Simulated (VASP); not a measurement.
# PbCl3 (Fm-3m) in VASP: a series of runs, part 2 of 2

VASP 6.6.1.

## Step 3: Single point, PBE

This run uses another cell than the first one, of 39.06 Å³/atom.

Input file INCAR:

```
SYSTEM = PbCl3
PREC     = Accurate       ! precision mode
ENCUT    = 500            ! plane-wave cutoff, eV
EDIFF    = 1E-6           ! SCF threshold, eV
ISMEAR   = 0              ! smearing method
SIGMA    = 0.1            ! smearing width, eV
LREAL    = .False.        ! projectors in reciprocal space
LASPH    = .True.         ! aspherical terms in the spheres
NELM     = 120            ! most SCF steps
ALGO     = Normal         ! electronic algorithm
ISIF     = 2              ! what is computed and relaxed
LWAVE    = .False.        ! write WAVECAR
LCHARG   = .False.        ! write CHGCAR
GGA      = PE             ! functional
NBANDS   = 26             ! bands
GGA_COMPAT= .False.
```

Input file KPOINTS:

```
Automatic mesh
0
Gamma
  4 4 4
  0 0 0
```

Input file POSCAR:

```
PbCl3
1.0
    0.0000000000      4.2748346200      4.2748346200
    4.2748346200      0.0000000000      4.2748346200
    4.2748346200      4.2748346200      0.0000000000
Pb Cl
1 3
Direct
    0.0000000000      0.0000000000      0.0000000000
    0.2500000000      0.2500000000      0.2500000000
    0.7500000000      0.7500000000      0.7500000000
    0.5000000000      0.5000000000      0.5000000000
```

Potentials or basis: VASP PAW PBE potentials, release 64 (Pb_d, Cl).

On the command line:

```
$ cat potpaw_PBE.64/Pb_d/POTCAR potpaw_PBE.64/Cl/POTCAR > POTCAR
$ mpirun -np 1 vasp_std > vasp.out
```

OUTCAR:

```text
SYSTEM = PbCl3
   PREC = Accurate
   ENCUT = 500
   EDIFF = 1E-6
   ISMEAR = 0
   LREAL = .False.
   LASPH = .True.
   NELM = 120
   ISIF = 2
   GGA = PE

 ion  position               nearest neighbor table
   1  0.000  0.000  0.000-
   2  0.250  0.250  0.250-
   3  0.750  0.750  0.750-
   4  0.500  0.500  0.500-

  LATTYP: Found a face centered cubic cell.
 ALAT       =     8.5496692400

  Lattice vectors:

 A1 = (   0.0000000000,   4.2748346200,   4.2748346200)
 A2 = (   4.2748346200,   0.0000000000,   4.2748346200)
 A3 = (   4.2748346200,   4.2748346200,   0.0000000000)

Analysis of symmetry for initial positions (statically):
=====================================================================
 Subroutine PRICEL returns:
 Original cell was already a primitive cell.

 Routine SETGRP: Setting up the symmetry group for a
 face centered cubic supercell.

 Subroutine GETGRP returns: Found 48 space group operations
[... 148 lines left out ...]
  ---------------------------------------------------
  free energy    TOTEN  =        -9.41256146 eV

  energy without entropy =       -9.33576622  energy(sigma->0) =       -9.37416384

 E-fermi :  -0.9131     XC(G=0):  -7.3353

 val. band max:       -0.9278178236   @ k =  -0.2500   0.2500   0.0000
 cond. band min:      -0.8777123744   @ k =  -0.2500   0.5000   0.2500
 fundamental gap:      0.0501054492
 Fermi energy:        -0.9131448855

 k-point     1 :       0.0000    0.0000    0.0000
  band No.  band energies     occupation
      1     -18.2555      2.00000
      2     -18.2555      2.00000
      3     -18.2506      2.00000
      4     -18.2506      2.00000
      5     -18.2506      2.00000
      6     -13.6865      2.00000
[... 221 lines left out ...]
     25       8.8173      0.00000
     26      10.0652      0.00000

------------------------ aborting loop because EDIFF is reached ----------------------------------------

  FORCE on cell =-STRESS in cart. coord.  units (eV):
  Direction    XX          YY          ZZ          XY          YZ          ZX
  --------------------------------------------------------------------------------------
  -------------------------------------------------------------------------------------
  Total       -5.4177970     -5.4177970     -5.4177970     -0.0000000     -0.0000000     -0.0000000
  in kB      -55.5578412    -55.5578412    -55.5578412     -0.0000000     -0.0000000     -0.0000000
  external PRESSURE =     -55.5578412 kB  Pullay stress =       0.0000000 kB

 VOLUME and BASIS-vectors are now :
 -----------------------------------------------------------------------------
  energy-cutoff  :      500.00
  volume of cell :      156.24
      direct lattice vectors                 reciprocal lattice vectors
     0.000000000  4.274834620  4.274834620    -0.116963589  0.116963589  0.116963589
     4.274834620  0.000000000  4.274834620     0.116963589 -0.116963589  0.116963589
     4.274834620  4.274834620  0.000000000     0.116963589  0.116963589 -0.116963589

 POSITION                                       TOTAL-FORCE (eV/Angst)
 -----------------------------------------------------------------------------------
      0.00000      0.00000      0.00000        -0.000000      0.000000     -0.000000
      2.13742      2.13742      2.13742        -0.000000     -0.000000     -0.000000
      6.41225      6.41225      6.41225         0.000000      0.000000      0.000000
      4.27483      4.27483      4.27483        -0.000000      0.000000     -0.000000
 -----------------------------------------------------------------------------------
    total drift:                               -0.000000     -0.000000     -0.000000

  FREE ENERGIE OF THE ION-ELECTRON SYSTEM (eV)
  ---------------------------------------------------
  free  energy   TOTEN  =        -9.4125614579 eV

  energy  without entropy=       -9.3357662211  energy(sigma->0) =       -9.37416384
```

OSZICAR:

```text
N       E                     dE             d eps       ncg     rms          rms(c)
DAV:   1     0.321365360914E+03    0.32137E+03   -0.14397E+04   416   0.113E+03
DAV:   2     0.261085037265E+02   -0.29526E+03   -0.27731E+03   506   0.298E+02
DAV:   3    -0.101406002613E+02   -0.36249E+02   -0.35800E+02   468   0.115E+02
DAV:   4    -0.114853164011E+02   -0.13447E+01   -0.13274E+01   560   0.283E+01
DAV:   5    -0.115435023939E+02   -0.58186E-01   -0.58178E-01   548   0.515E+00    0.399E+00
DAV:   6    -0.986152603617E+01    0.16820E+01   -0.15602E+00   600   0.108E+01    0.247E+00
DAV:   7    -0.948012350855E+01    0.38140E+00   -0.57990E-01   504   0.415E+00    0.162E+00
DAV:   8    -0.942560348908E+01    0.54520E-01   -0.96694E-02   524   0.184E+00    0.888E-01
DAV:   9    -0.941465284532E+01    0.10951E-01   -0.76439E-02   456   0.168E+00    0.389E-01
DAV:  10    -0.941217289869E+01    0.24799E-02   -0.13816E-02   494   0.644E-01    0.272E-01
DAV:  11    -0.941269230323E+01   -0.51940E-03   -0.19811E-03   468   0.266E-01    0.129E-01
DAV:  12    -0.941259256796E+01    0.99735E-04   -0.27316E-04   506   0.945E-02    0.414E-02
DAV:  13    -0.941256627180E+01    0.26296E-04   -0.53959E-05   516   0.354E-02    0.126E-02
DAV:  14    -0.941256159657E+01    0.46752E-05   -0.24090E-05   540   0.248E-02    0.363E-03
DAV:  15    -0.941256145787E+01    0.13870E-06   -0.36049E-06   410   0.987E-03
   1 F= -.94125615E+01 E0= -.93741638E+01  d E =-.767952E-01
```

stdout:

```text
POSCAR found type information on POSCAR PbCl
 POSCAR found :  2 types and       4 ions
 scaLAPACK will be used
 LDA part: xc-table for (Slater+PW92), standard interpolation
 POSCAR, INCAR and KPOINTS ok, starting setup
 FFT: planning ... GRIDC
 FFT: planning ... GRID_SOFT
 FFT: planning ... GRID
 WAVECAR not read
 entering main loop
```

Wall time 74 s (1 thread of Intel Xeon 8259CL, shared host); peak memory 0.31 GiB.

Results:

- Free energy: -9.4126 eV
- Pressure: -5.6 GPa
- Band gap on the k mesh: zero (an odd number of electrons rules out a gap without spin polarisation)

Levels at points of the mesh, in eV from the Fermi level:
```
           k point  band 14  band 15  band 16  band 17  band 18  band 19  band 20  band 21  band 22  band 23
(0.00, 0.00, 0.00)    -0.92    -0.92    -0.35    -0.35    -0.35     2.65     2.65     2.65     7.17     8.07
(0.50, 0.00, 0.00)    -0.98    -0.95    -0.07    -0.05    -0.05     2.53     2.69     2.69     9.16     9.79
(0.50, 0.50, 0.00)    -0.43    -0.43    -0.36    -0.04    -0.04     2.31     3.00     3.00     8.09     8.35
```

Caveat: the cell stands under tension; spin-orbit coupling is left out, which moves the levels of the heavy elements; an odd number of electrons without spin polarisation forces a metal; a magnetic or distorted state may lie lower.

## Step 4: Relaxation of cell and atoms, PBE

This run uses another cell than the first one, of 39.06 Å³/atom.

Input file INCAR:

```
SYSTEM = PbCl3
PREC     = Accurate       ! precision mode
ENCUT    = 500            ! plane-wave cutoff, eV
EDIFF    = 1E-7           ! SCF threshold, eV
ISMEAR   = 0              ! smearing method
SIGMA    = 0.1            ! smearing width, eV
LREAL    = .FALSE.        ! projectors in reciprocal space
LASPH    = .TRUE.         ! aspherical terms in the spheres
NELM     = 120            ! most SCF steps
ALGO     = Normal         ! electronic algorithm
ISIF     = 3              ! what is computed and relaxed
LWAVE    = .FALSE.        ! write WAVECAR
LCHARG   = .FALSE.        ! write CHGCAR
GGA      = PE             ! functional
IBRION   = 2              ! ionic algorithm
NSW      = 90             ! ionic steps
EDIFFG   = -0.04          ! ionic threshold
GGA_COMPAT= .FALSE.      
NELMIN   = 4
```

Input file KPOINTS:

```
Automatic mesh
0
G
  4 4 4
  0 0 0
```

POSCAR is that of step 3.

Potentials or basis: VASP PAW PBE potentials, release 64 (Pb_d, Cl).

On the command line:

```
$ cat potpaw_PBE.64/Pb_d/POTCAR potpaw_PBE.64/Cl/POTCAR > POTCAR
$ mpirun -np 1 vasp_std > vasp.out
```

OUTCAR:

```text
SYSTEM = PbCl3
   PREC = Accurate
   ENCUT = 500
   EDIFF = 1E-7
   ISMEAR = 0
   LREAL = .FALSE.
   LASPH = .TRUE.
   NELM = 120
   ISIF = 3
   GGA = PE
   IBRION = 2
   NSW = 90
   EDIFFG = -0.04
   NELMIN = 4

 ion  position               nearest neighbor table
   1  0.000  0.000  0.000-
   2  0.250  0.250  0.250-
   3  0.750  0.750  0.750-
   4  0.500  0.500  0.500-

  LATTYP: Found a face centered cubic cell.
 ALAT       =     8.5496692400

  Lattice vectors:

 A1 = (   0.0000000000,   4.2748346200,   4.2748346200)
 A2 = (   4.2748346200,   0.0000000000,   4.2748346200)
 A3 = (   4.2748346200,   4.2748346200,   0.0000000000)

Analysis of symmetry for initial positions (statically):
=====================================================================
 Subroutine PRICEL returns:
 Original cell was already a primitive cell.

 Routine SETGRP: Setting up the symmetry group for a
 face centered cubic supercell.

 Subroutine GETGRP returns: Found 48 space group operations
 (whereof 48 operations were pure point group operations)
 out of a pool of 48 trial point group operations.

The static configuration has the point symmetry O_h .

[... 116 lines left out ...]
   IALGO  =     38    algorithm
   IMIX   =      4    mixing-type and parameters
     AMIX     =   0.40;   BMIX     =  1.00
     AMIX_MAG =   1.60;   BMIX_MAG =  1.00
  volume/ion in A,a.u.               =      39.06       263.59
  Fermi-wavevector in a.u.,A,eV,Ry     =   0.994264  1.878886 13.450176  0.988560
  Thomas-Fermi vector in A             =   2.126203
   LORBIT       =      0    0 simple, 1 ext, 2 COOP (PROOUT), +10 PAW based schemes
   GGA     = PE    functional components
   LHFCALC =     F    Hartree Fock is set to
   AEXX    =    0.0000 exact exchange contribution
   IVDW    =     0    specifies the selected vdW correction
   LEPSILON=     F    determine dielectric tensor
   LRPA    =     F    only Hartree local field effects (RPA)
 conjugate gradient relaxation of ions
 non-spin polarized calculation
 Gauss-broadening in eV      SIGMA  =   0.10
  energy-cutoff  :      500.00
  volume of cell :      156.24
 maximum number of plane-waves:      3996
 NGX is ok and might be reduce to    48
   NGX = 21   NGY = 21   NGZ = 21

--------------------------------------- Ionic step        1  -------------------------------------------

 number of electron      34.9999995 magnetization

 Free energy of the ion-electron system (eV)
  ---------------------------------------------------
  ext. energy  EPLUGINS =         0.00000000
  ---------------------------------------------------
  free energy    TOTEN  =        -9.41256140 eV

  energy without entropy =       -9.33576427  energy(sigma->0) =       -9.37416283

 E-fermi :  -0.9137     XC(G=0):  -7.3354

 val. band max:       -0.9283890021   @ k =  -0.2500   0.2500   0.0000
 cond. band min:      -0.8782652308   @ k =  -0.2500   0.5000   0.2500
 fundamental gap:      0.0501237713
 Fermi energy:        -0.9136959041
[... 815 lines left out ...]
--------------------------------------- Ionic step        7  -------------------------------------------

 number of electron      35.0000002 magnetization

 Free energy of the ion-electron system (eV)
  ---------------------------------------------------
  ext. energy  EPLUGINS =         0.00000000
  ---------------------------------------------------
  free energy    TOTEN  =       -11.06582560 eV

  energy without entropy =      -11.01893496  energy(sigma->0) =      -11.04238028

 E-fermi :   2.8197     XC(G=0):  -9.4932

 val. band max:        2.8025897372   @ k =   0.5000   0.0000   0.0000
 cond. band min:       2.8511815992   @ k =   0.5000   0.2500   0.0000
 fundamental gap:      0.0485918620
 Fermi energy:         2.8196716080
[... 221 lines left out ...]
  FREE ENERGIE OF THE ION-ELECTRON SYSTEM (eV)
  ---------------------------------------------------
  free  energy   TOTEN  =       -11.0658255958 eV

  energy  without entropy=      -11.0189349583  energy(sigma->0) =      -11.04238028

 reached required accuracy - stopping structural energy minimisation
```

CONTCAR:

```text
PbCl3
   1.00000000000000
     0.0000000000000000    3.6429800021224326    3.6429800021224326
     3.6429800021224326   -0.0000000000000000    3.6429800021224326
     3.6429800021224326    3.6429800021224326   -0.0000000000000000
  Pb              Cl
     1     3
Direct
     0.0000000000000000    0.0000000000000000    0.0000000000000000
     0.2500000000000000    0.2500000000000000    0.2500000000000000
     0.7500000000000000    0.7500000000000000    0.7500000000000000
     0.5000000000000000    0.5000000000000000    0.5000000000000000

  0.00000000E+00  0.00000000E+00  0.00000000E+00
  0.00000000E+00  0.00000000E+00  0.00000000E+00
  0.00000000E+00  0.00000000E+00  0.00000000E+00
  0.00000000E+00  0.00000000E+00  0.00000000E+00
```

It took 6.8 min on 1 thread of Intel Xeon 8259CL, shared host; peak memory 0.35 GiB.

What came out:

```
Free energy                           : -11.0658 eV
Relaxed volume                        : 24.17 Å³/atom
Relaxed cell                          : a = 5.152 Å, b = 5.152 Å, c = 5.152 Å, α = 60.00°, β = 60.00°, γ = 60.00°
Space group after relaxing (to 0.1 Å) : Fm-3m (No. 225)
Pressure after relaxing               : 0.0 GPa
Band gap on the k mesh                : zero (an odd number of electrons rules out a gap without spin polarisation)
```

Final structure:
```
Pb Cl
1.0
     0.00000    3.64298    3.64298
     3.64298    0.00000    3.64298
     3.64298    3.64298    0.00000
Pb Cl
1 3
Direct
  0.00000 0.00000 0.00000
  0.25000 0.25000 0.25000
  0.75000 0.75000 0.75000
  0.50000 0.50000 0.50000
```

Levels at points of the mesh, in eV from the Fermi level:
| k point | band 14 | band 15 | band 16 | band 17 | band 18 | band 19 | band 20 | band 21 |
| --- | --- | --- | --- | --- | --- | --- | --- | --- |
| (0.00, 0.00, 0.00) | -2.07 | -2.07 | -0.93 | -0.93 | -0.93 | 4.24 | 4.24 | 4.24 |
| (0.50, 0.00, 0.00) | -2.00 | -1.51 | -0.12 | -0.12 | -0.02 | 4.01 | 4.01 | 4.35 |
| (0.50, 0.50, 0.00) | -0.99 | -0.99 | -0.83 | -0.07 | -0.07 | 3.85 | 5.02 | 5.02 |

Caveat: the volume moved by over 15 % at a fixed basis, so the end points are rough; spin-orbit coupling is left out, which moves the levels of the heavy elements; an odd number of electrons without spin polarisation forces a metal; a magnetic or distorted state may lie lower.

## Step 5: Overview

| task | cell | gap on the mesh (eV) | pressure (GPa) |
| --- | --- | --- | --- |
| single point | a = 5.161 Å, angles 60.0°, 4 atoms | none | -0.3 |
| single point | a = 6.046 Å, angles 60.0°, 4 atoms | none | -5.6 |
| relaxation of cell and atoms | relaxed from a = 6.046 Å, angles 60.0°, 4 atoms | none | 0.0 |

Alike in all rows: level PBE; potentials or basis VASP PAW PBE potentials, release 64 (Pb_d, Cl); no spin polarisation; k mesh 4 × 4 × 4; cutoff (eV) 500; smearing gaussian 0.1 eV.

Caveats: some runs use coarse meshes; spin-orbit coupling is left out, which moves the levels of the heavy elements; an odd number of electrons without spin polarisation forces a metal; a magnetic or distorted state may lie lower; the cell stands under tension (at least some runs); the volume moved by over 15 % at a fixed basis, so the end points are rough (at least some runs).

Absolute energies hang on the potentials; compare differences alone.

The gap in the log of VASP goes by the Fermi energy; the results here count the filled bands.